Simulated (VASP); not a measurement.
Write the native input for VASP 6.6.1 that does the following.

* Task: single point
* Functional: PBEsol
* Potentials or basis: VASP PAW PBE potentials, release 64 (Co, Al)
* Cutoff: 600 eV
* k mesh: 14 × 14 × 14
* Occupations: gaussian, width 0.1 eV
* Spin: no spin polarisation
* Dipole correction: no
* Further INCAR settings: ALGO = Normal; EDIFF = 1e-06; NBANDS = 13

The structure of AlCo lies in POSCAR:

```
AlCo
1.0
    2.8224109884      0.0000000000      0.0000000000
    0.0000000000      2.8224109884      0.0000000000
    0.0000000000      0.0000000000      2.8224109884
Co Al
1 1
Direct
    0.0000000000      0.0000000000      0.0000000000
    0.5000000000      0.5000000000      0.5000000000
```

One way to write it, as run:

INCAR

```
PREC = Accurate
ENCUT = 600
EDIFF = 1E-6
ISMEAR = 0
SIGMA = 0.1
LREAL = F
LASPH = T
NELM = 120
ALGO = Normal
ISIF = 2
LWAVE = F
LCHARG = F
GGA = PS
NBANDS = 13
GGA_COMPAT = F
```

KPOINTS

```
Automatic mesh
0
Gamma
  14 14 14
```

Potentials or basis: VASP PAW PBE potentials, release 64 (Co, Al).

The run is started by

```sh
$ cat potpaw_PBE.64/Co/POTCAR potpaw_PBE.64/Al/POTCAR > POTCAR
$ mpirun -np 1 vasp_std > vasp.out
```

It gave:

| Item | Value |
| --- | --- |
| Pressure | 0.1 GPa |
| Band gap on the k mesh | zero (bands 6 and 7 overlap by 2.63 eV) |

Caveat: the PAW data sets were made with another functional, which shifts forces and pressure a little; the run has no spin polarisation.

Run time: 23 s on 1 thread of Intel Xeon 8481C, with other jobs on the host, peak memory 0.17 GiB.
